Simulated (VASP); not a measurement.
# PbS (F-43m) in VASP: settings compared

PbS is run at these levels: PBE, HSE06; tasks: single point.

Everything below comes from runs of VASP 6.6.1. Logs are shortened: lines on timing, memory, paths and dates and some standing lists are left out, and cuts for length are marked.

## (1) The cell of the first run

Symmetry: F-43m, No. 216, cubic system. Conventional cell: a = 6.602 Å, b = 6.602 Å, c = 6.602 Å, α = 90.00°, β = 90.00°, γ = 90.00°. Within 3.8 Å of Pb (site symmetry -43m) lie 4 S at 2.86 Å. Within 3.8 Å of S (site symmetry -43m) lie 4 Pb at 2.86 Å.

## (2) Single point, PBE

INCAR reads:

```
SYSTEM = PbS
PREC     = Accurate       ! precision mode
ENCUT    = 500            ! plane-wave cutoff, eV
EDIFF    = 1E-6           ! SCF threshold, eV
ISMEAR   = 0              ! smearing method
SIGMA    = 0.01           ! smearing width, eV
LREAL    = .False.        ! projectors in reciprocal space
LASPH    = .True.         ! aspherical terms in the spheres
NELM     = 120            ! most SCF steps
ALGO     = Normal         ! electronic algorithm
ISIF     = 2              ! what is computed and relaxed
LWAVE    = .False.        ! write WAVECAR
LCHARG   = .False.        ! write CHGCAR
GGA      = PE             ! functional
NBANDS   = 17             ! bands
GGA_COMPAT= .False.
```

KPOINTS reads:

```
Automatic mesh
0
Gamma
  6 6 6
  0 0 0
```

POSCAR reads:

```
PbS
1.0
    0.0000000000      3.3009775035      3.3009775035
    3.3009775035      0.0000000000      3.3009775035
    3.3009775035      3.3009775035      0.0000000000
Pb S
1 1
Direct
    0.0000000000      0.0000000000      0.0000000000
    0.2500000000      0.2500000000      0.2500000000
```

Potentials or basis: VASP PAW PBE potentials, release 64 (Pb_d, S).

Started as:

```sh
$ cat potpaw_PBE.64/Pb_d/POTCAR potpaw_PBE.64/S/POTCAR > POTCAR
$ mpirun -np 1 vasp_std > vasp.out
```

OUTCAR:

```text
SYSTEM = PbS
   PREC = Accurate
   ENCUT = 500
   EDIFF = 1E-6
   ISMEAR = 0
   LREAL = .False.
   LASPH = .True.
   NELM = 120
   ISIF = 2
   GGA = PE

 ion  position               nearest neighbor table
   1  0.000  0.000  0.000-   2 2.86   2 2.86   2 2.86   2 2.86
   2  0.250  0.250  0.250-   1 2.86   1 2.86   1 2.86   1 2.86

  LATTYP: Found a face centered cubic cell.
 ALAT       =     6.6019550070

  Lattice vectors:

 A1 = (   0.0000000000,   3.3009775035,   3.3009775035)
 A2 = (   3.3009775035,   0.0000000000,   3.3009775035)
 A3 = (   3.3009775035,   3.3009775035,   0.0000000000)

Analysis of symmetry for initial positions (statically):
=====================================================================
 Subroutine PRICEL returns:
 Original cell was already a primitive cell.

 Routine SETGRP: Setting up the symmetry group for a
 face centered cubic supercell.

 Subroutine GETGRP returns: Found 24 space group operations
 (whereof 24 operations were pure point group operations)
 out of a pool of 48 trial point group operations.

The static configuration has the point symmetry T_d .

Analysis of symmetry for dynamics (positions and initial velocities):
=====================================================================
 Subroutine PRICEL returns:
 Original cell was already a primitive cell.

 Routine SETGRP: Setting up the symmetry group for a
 face centered cubic supercell.

 Subroutine GETGRP returns: Found 24 space group operations
 (whereof 24 operations were pure point group operations)
 out of a pool of 48 trial point group operations.

The dynamic configuration has the point symmetry T_d .

 Subroutine INISYM returns: Found 24 space group operations
 (whereof 24 operations are pure point group operations),
 and found     1 'primitive' translations

----------------------------------------------------------------------------------------

                                     Primitive cell

  volume of cell :      71.9379

  direct lattice vectors                    reciprocal lattice vectors
     0.000000000  3.300977503  3.300977503    -0.151470284  0.151470284  0.151470284
     3.300977503  0.000000000  3.300977503     0.151470284 -0.151470284  0.151470284
     3.300977503  3.300977503  0.000000000     0.151470284  0.151470284 -0.151470284

  length of vectors
     4.668287155  4.668287155  4.668287155     0.262354228  0.262354228  0.262354228

  position of ions in fractional coordinates (direct lattice)
     0.000000000  0.000000000  0.000000000
     0.250000000  0.250000000  0.250000000

  ion indices of the primitive-cell ions
   primitive index   ion index
                 1           1
                 2           2

----------------------------------------------------------------------------------------

 KPOINTS: Automatic mesh

Automatic generation of k-mesh.
 Grid dimensions read from file:
 generate k-points for:    6    6    6

 Generating k-lattice:

  Cartesian coordinates                     Fractional coordinates (reciprocal lattice)
    -0.025245047  0.025245047  0.025245047     0.166666667  0.000000000  0.000000000
     0.025245047 -0.025245047  0.025245047     0.000000000  0.166666667  0.000000000
     0.025245047  0.025245047 -0.025245047     0.000000000  0.000000000  0.166666667

  Length of vectors
     0.043725705  0.043725705  0.043725705

  Shift w.r.t. Gamma in fractional coordinates (k-lattice)
     0.000000000  0.000000000  0.000000000

 Subroutine IBZKPT returns following result:
 ===========================================

 Found     16 irreducible k-points:

 Following reciprocal coordinates:
            Coordinates               Weight
  0.000000  0.000000  0.000000      1.000000
  0.166667  0.000000  0.000000      8.000000
  0.333333  0.000000  0.000000      8.000000
  0.500000  0.000000  0.000000      4.000000
  0.166667  0.166667  0.000000      6.000000
  0.333333  0.166667  0.000000     24.000000
[... 8 lines left out ...]
 -0.333333  0.333333  0.166667     24.000000
 -0.333333  0.500000  0.166667     12.000000
   k-points           NKPTS =     16   k-points in BZ     NKDIM =     16   number of bands    NBANDS=     17
   number of dos      NEDOS =    301   number of ions     NIONS =      2
   total plane-waves  NPLWV =  46656
   dimension x,y,z NGX =    36 NGY =   36 NGZ =   36
   dimension x,y,z NGXF=    72 NGYF=   72 NGZF=   72
   ions per type =               1   1
   NGX,Y,Z   is equivalent  to a cutoff of  12.82, 12.82, 12.82 a.u.
   NGXF,Y,Z  is equivalent  to a cutoff of  25.64, 25.64, 25.64 a.u.
 SYSTEM =  PbS
   PREC   = accura    normal or accurate (medium, high low for compatibility)
   ISTART =      0    job   : 0-new  1-cont  2-samecut
   ICHARG =      2    charge: 1-file 2-atom 10-const
   ISPIN  =      1    spin polarized calculation?
   LNONCOLLINEAR =      F non collinear calculations
   LSORBIT =      F    spin-orbit coupling
   LASPH  =      T    aspherical Exc in radial PAW
   ENCUT  =  500.0 eV  36.75 Ry    6.06 a.u.   8.51  8.51  8.51*2*pi/ulx,y,z
   NELM   =    120;   NELMIN=  2; NELMDL= -5     # of ELM steps
   EDIFF  = 0.1E-05   stopping-criterion for ELM
   LREAL  =      F    real-space projection
   EDIFFG = 0.1E-04   stopping-criterion for IOM
   NSW    =      0    number of steps for IOM
   IBRION =     -1    ionic relax: 0-MD 1-quasi-New 2-CG
   NFREE  =      0    steps in history (QN), initial steepest desc. (CG)
   ISIF   =      2    stress and relaxation
   ISYM   =      2    0-nonsym 1-usesym 2-fastsym
   POTIM  = 0.5000    time-step for ionic-motion
   TEBEG  =    0.0;   TEEND  =   0.0 temperature during run
   PSTRESS=    0.0 pullay stress
   NELECT =      20.0000    total number of electrons
   NUPDOWN=      -1.0000    fix difference up-down
   EMIN   =  10.00;   EMAX   =-10.00  energy-range for DOS
   EFERMI =   0.00;   METHOD = LEGACY
   ISMEAR =     0;   SIGMA  =   0.01  broadening in eV -4-tet -1-fermi 0-gaus
   EFERMI_NEDOS =   21; number of points for ismear=-14 and -15
   IALGO  =     38    algorithm
   IMIX   =      4    mixing-type and parameters
     AMIX     =   0.40;   BMIX     =  1.00
     AMIX_MAG =   1.60;   BMIX_MAG =  1.00
  volume/ion in A,a.u.               =      35.97       242.73
  Fermi-wavevector in a.u.,A,eV,Ry     =   1.068478  2.019131 15.533028  1.141645
  Thomas-Fermi vector in A             =   2.204127
   LORBIT       =      0    0 simple, 1 ext, 2 COOP (PROOUT), +10 PAW based schemes
   GGA     = PE    functional components
   LHFCALC =     F    Hartree Fock is set to
   AEXX    =    0.0000 exact exchange contribution
   IVDW    =     0    specifies the selected vdW correction
   LEPSILON=     F    determine dielectric tensor
   LRPA    =     F    only Hartree local field effects (RPA)
 non-spin polarized calculation
 Gauss-broadening in eV      SIGMA  =   0.01
  energy-cutoff  :      500.00
  volume of cell :       71.94
 maximum number of plane-waves:      1853
 NGX is ok and might be reduce to    36
   NGX = 17   NGY = 17   NGZ = 17

 number of electron      19.9999996 magnetization

 Free energy of the ion-electron system (eV)
  ---------------------------------------------------
  ext. energy  EPLUGINS =         0.00000000
  ---------------------------------------------------
  free energy    TOTEN  =        -8.40531513 eV

  energy without entropy =       -8.40531513  energy(sigma->0) =       -8.40531513

 E-fermi :   2.8364     XC(G=0):  -7.9218

 val. band max:        2.7625784529   @ k =  -0.3333   0.5000   0.1667
 cond. band min:       3.6761033468   @ k =   0.5000   0.5000   0.0000
 fundamental gap:      0.9135248940
 Fermi energy:         2.8364471708

 k-point     1 :       0.0000    0.0000    0.0000
  band No.  band energies     occupation
      1     -13.7754      2.00000
      2     -13.7754      2.00000
      3     -13.7754      2.00000
      4     -13.7393      2.00000
      5     -13.7393      2.00000
      6      -9.7398      2.00000
[... 9 lines left out ...]
     16      11.4853      0.00000
     17      12.5124      0.00000

 k-point     2 :       0.1667    0.0000    0.0000
  band No.  band energies     occupation
      1     -13.7831      2.00000
      2     -13.7721      2.00000
      3     -13.7721      2.00000
      4     -13.7389      2.00000
      5     -13.7389      2.00000
      6      -9.5873      2.00000
[... 9 lines left out ...]
     16      10.7977      0.00000
     17      11.9067      0.00000

 k-point     3 :       0.3333    0.0000    0.0000
  band No.  band energies     occupation
      1     -13.7984      2.00000
      2     -13.7671      2.00000
      3     -13.7671      2.00000
      4     -13.7367      2.00000
      5     -13.7367      2.00000
      6      -9.2300      2.00000
[... 9 lines left out ...]
     16      10.8901      0.00000
     17      12.3919      0.00000

 k-point     4 :       0.5000    0.0000    0.0000
  band No.  band energies     occupation
      1     -13.8059      2.00000
      2     -13.7655      2.00000
      3     -13.7655      2.00000
      4     -13.7347      2.00000
      5     -13.7347      2.00000
      6      -9.0119      2.00000
[... 9 lines left out ...]
     16      11.6874      0.00000
     17      11.6874      0.00000
[... 183 lines left out ...]
      1     -13.8119      2.00000
      2     -13.7614      2.00000
      3     -13.7561      2.00000
      4     -13.7423      2.00000
      5     -13.7338      2.00000
      6      -8.9589      2.00000
[... 9 lines left out ...]
     16      12.0936      0.00000
     17      13.0567      0.00000

 k-point    15 :      -0.3333    0.3333    0.1667
  band No.  band energies     occupation
      1     -13.8147      2.00000
      2     -13.7618      2.00000
      3     -13.7533      2.00000
      4     -13.7408      2.00000
      5     -13.7349      2.00000
      6      -8.7953      2.00000
[... 9 lines left out ...]
     16      11.8979      0.00000
     17      13.0415      0.00000

 k-point    16 :      -0.3333    0.5000    0.1667
  band No.  band energies     occupation
      1     -13.8215      2.00000
      2     -13.7570      2.00000
      3     -13.7496      2.00000
      4     -13.7439      2.00000
      5     -13.7329      2.00000
      6      -8.7151      2.00000
[... 9 lines left out ...]
     16      12.5484      0.00000
     17      12.6111      0.00000

------------------------ aborting loop because EDIFF is reached ----------------------------------------

  FORCE on cell =-STRESS in cart. coord.  units (eV):
  Direction    XX          YY          ZZ          XY          YZ          ZX
  --------------------------------------------------------------------------------------
  -------------------------------------------------------------------------------------
  Total        0.3175703      0.3175703      0.3175703      0.0000000     -0.0000000      0.0000000
  in kB        7.0728223      7.0728223      7.0728223      0.0000000     -0.0000000      0.0000000
  external PRESSURE =       7.0728223 kB  Pullay stress =       0.0000000 kB

 VOLUME and BASIS-vectors are now :
 -----------------------------------------------------------------------------
  energy-cutoff  :      500.00
  volume of cell :       71.94
      direct lattice vectors                 reciprocal lattice vectors
     0.000000000  3.300977503  3.300977503    -0.151470284  0.151470284  0.151470284
     3.300977503  0.000000000  3.300977503     0.151470284 -0.151470284  0.151470284
     3.300977503  3.300977503  0.000000000     0.151470284  0.151470284 -0.151470284

 POSITION                                       TOTAL-FORCE (eV/Angst)
 -----------------------------------------------------------------------------------
      0.00000      0.00000      0.00000         0.000000     -0.000000      0.000000
      1.65049      1.65049      1.65049        -0.000000      0.000000     -0.000000
 -----------------------------------------------------------------------------------
    total drift:                                0.000000      0.000000      0.000000

  FREE ENERGIE OF THE ION-ELECTRON SYSTEM (eV)
  ---------------------------------------------------
  free  energy   TOTEN  =        -8.4053151338 eV

  energy  without entropy=       -8.4053151338  energy(sigma->0) =       -8.40531513
```

Wall time 17 s (1 thread of Intel Xeon Platinum 8375C at 2.90GHz (Ice Lake), shared host); peak memory 0.2 GiB.

What came out:

```yaml
Free_energy: -8.4053 eV
Pressure: 0.7 GPa
Band_gap_on_the_k_mesh: 0.91 eV (least direct gap 1.27 eV)
```

Levels at points of the mesh, in eV from the valence-band top:
```csv
k point,band 8,band 9,band 10,band 11,band 12,band 13
"(0.00, 0.00, 0.00)",-1.62,-1.62,-1.62,2.60,2.60,2.60
"(0.50, 0.00, 0.00)",-2.12,-2.12,-1.81,3.31,3.31,3.71
"(0.50, 0.50, 0.00)",-2.82,-2.82,-0.35,0.91,5.20,5.20
```

Caveat: the structure was generated, so it needn't be the stable form of PbS; spin-orbit coupling is left out, which moves the levels of the heavy elements.

## (3) Single point, PBE

INCAR reads:

```
SYSTEM = PbS
PREC     = Accurate       ! precision mode
ENCUT    = 500            ! plane-wave cutoff, eV
EDIFF    = 1E-6           ! SCF threshold, eV
ISMEAR   = 0              ! smearing method
SIGMA    = 0.01           ! smearing width, eV
LREAL    = .FALSE.        ! projectors in reciprocal space
LASPH    = .TRUE.         ! aspherical terms in the spheres
NELM     = 120            ! most SCF steps
ALGO     = Normal         ! electronic algorithm
ISIF     = 2              ! what is computed and relaxed
LWAVE    = .FALSE.        ! write WAVECAR
LCHARG   = .TRUE.         ! write CHGCAR
GGA      = PE             ! functional
LELF     = .TRUE.         ! ELF
LVHAR    = .TRUE.       
NBANDS   = 17             ! bands
GGA_COMPAT= .FALSE.
```

KPOINTS reads:

```
regular mesh
0
G
  8 8 8
  0 0 0
```

POSCAR is that of step 2.

Potentials or basis: VASP PAW PBE potentials, release 64 (Pb_d, S).

Started as:

```sh
$ cat potpaw_PBE.64/Pb_d/POTCAR potpaw_PBE.64/S/POTCAR > POTCAR
$ mpirun -np 1 vasp_std > vasp.out
```

Run time: 27 s. Hardware: 1 thread of Intel Xeon Platinum 8375C at 2.90GHz (Ice Lake), shared host; peak memory 0.21 GiB.

It converged, with:

```yaml
Free_energy: -8.4053 eV
Pressure: 0.7 GPa
Band_gap_on_the_k_mesh: 0.80 eV (least direct gap 1.27 eV)
```

Levels at points of the mesh, in eV from the valence-band top:
| k point | band 6 | band 7 | band 8 | band 9 | band 10 | band 11 | band 12 | band 13 | band 14 | band 15 |
| --- | --- | --- | --- | --- | --- | --- | --- | --- | --- | --- |
| (0.00, 0.00, 0.00) | -12.62 | -5.95 | -1.73 | -1.73 | -1.73 | 2.49 | 2.49 | 2.49 | 5.30 | 8.61 |
| (0.50, 0.00, 0.00) | -11.89 | -7.71 | -2.24 | -2.24 | -1.93 | 3.20 | 3.20 | 3.60 | 7.06 | 8.57 |
| (0.50, 0.50, 0.00) | -11.60 | -8.11 | -2.93 | -2.93 | -0.47 | 0.80 | 5.09 | 5.09 | 6.00 | 8.67 |

Caveat: the structure was generated, so it needn't be the stable form of PbS; spin-orbit coupling is left out, which moves the levels of the heavy elements.

## (4) Single point, HSE06

POSCAR is that of step 3.

INCAR.step1 reads:

```
SYSTEM = PbS
PREC     = Accurate       ! precision mode
ENCUT    = 400            ! plane-wave cutoff, eV
EDIFF    = 1E-5           ! SCF threshold, eV
ISMEAR   = 0              ! smearing method
SIGMA    = 0.01           ! smearing width, eV
LREAL    = .FALSE.        ! projectors in reciprocal space
LASPH    = .TRUE.         ! aspherical terms in the spheres
NELM     = 120            ! most SCF steps
ALGO     = Normal         ! electronic algorithm
ISIF     = 2              ! what is computed and relaxed
LWAVE    = .TRUE.         ! write WAVECAR
LCHARG   = .FALSE.        ! write CHGCAR
NBANDS   = 17             ! bands
GGA      = PE             ! functional
GGA_COMPAT= .FALSE.
```

INCAR.step2 reads:

```
SYSTEM = PbS
PREC     = Accurate       ! precision mode
ENCUT    = 400            ! plane-wave cutoff, eV
EDIFF    = 1E-6           ! SCF threshold, eV
ISMEAR   = 0              ! smearing method
SIGMA    = 0.01           ! smearing width, eV
LREAL    = .FALSE.        ! projectors in reciprocal space
LASPH    = .TRUE.         ! aspherical terms in the spheres
NELM     = 120            ! most SCF steps
ALGO     = Normal         ! electronic algorithm
ISIF     = 2              ! what is computed and relaxed
LWAVE    = .FALSE.        ! write WAVECAR
LCHARG   = .FALSE.        ! write CHGCAR
GGA      = PE             ! functional
LHFCALC  = .TRUE.         ! exact exchange
HFSCREEN = 0.2079         ! screening, 1/A
PRECFOCK = Normal       
NBANDS   = 17             ! bands
ISTART   = 1            
GGA_COMPAT= .FALSE.
```

KPOINTS reads:

```
Automatic mesh
0
G
  4 4 4
  0 0 0
```

Started as:

```sh
$ cat potpaw_PBE.64/Pb_d/POTCAR potpaw_PBE.64/S/POTCAR > POTCAR
$ cp INCAR.step1 INCAR
$ mpirun -np 1 vasp_std > vasp.out
$ cp INCAR.step2 INCAR
$ mpirun -np 1 vasp_std > vasp.out
```

It took 4.3 min on 1 thread of Intel Xeon Platinum 8375C at 2.90GHz (Ice Lake), shared host; peak memory 0.27 GiB.

Results (log left out):

| Quantity | Value |
| --- | --- |
| Free energy | -9.9830 eV |
| Pressure | 0.0 GPa |
| Band gap on the k mesh | 1.29 eV (least direct gap 1.81 eV) |

Levels at points of the mesh, in eV from the valence-band top:
| k point | band 7 | band 8 | band 9 | band 10 | band 11 | band 12 | band 13 | band 14 |
| --- | --- | --- | --- | --- | --- | --- | --- | --- |
| (0.00, 0.00, 0.00) | -6.30 | -2.03 | -2.03 | -2.03 | 3.11 | 3.11 | 3.11 | 5.90 |
| (0.50, 0.00, 0.00) | -8.35 | -2.58 | -2.58 | -2.05 | 3.86 | 3.86 | 4.28 | 7.70 |
| (0.50, 0.50, 0.00) | -8.77 | -3.33 | -3.33 | -0.52 | 1.29 | 5.96 | 5.96 | 6.68 |

Caveat: the structure was generated, so it needn't be the stable form of PbS; the PAW data sets were made with another functional, which shifts forces and pressure a little; spin-orbit coupling is left out, which moves the levels of the heavy elements.

## (5) Summary

```tsv
level	k mesh	cutoff (eV)	grid for exact exchange (PRECFOCK)	share of exact exchange	screening parameter	gap on the mesh (eV)	pressure (GPa)
PBE	6 × 6 × 6	500	-	-	-	0.91	0.7
PBE	8 × 8 × 8	500	-	-	-	0.80	0.7
HSE06	4 × 4 × 4	400	Normal	0.25	0.2079 1/Å	1.29	0.0
```

Alike in all rows: task single point; potentials or basis VASP PAW PBE potentials, release 64 (Pb_d, S); no spin polarisation; cell as given; smearing gaussian 0.01 eV.

On the cell as given the gap runs from 0.80 eV (PBE) to 1.29 eV (HSE06); the meshes differ, which moves gaps too. The pressure there spans 0.0 GPa (HSE06) to 0.7 GPa (PBE); a positive pressure means that this level wants a larger cell, a negative one a smaller.

Caveats: the structure was generated, so it needn't be the stable form of PbS; spin-orbit coupling is left out, which moves the levels of the heavy elements; the PAW data sets were made with another functional, which shifts forces and pressure a little (at least some runs).

Absolute energies hang on the potentials; compare differences alone.
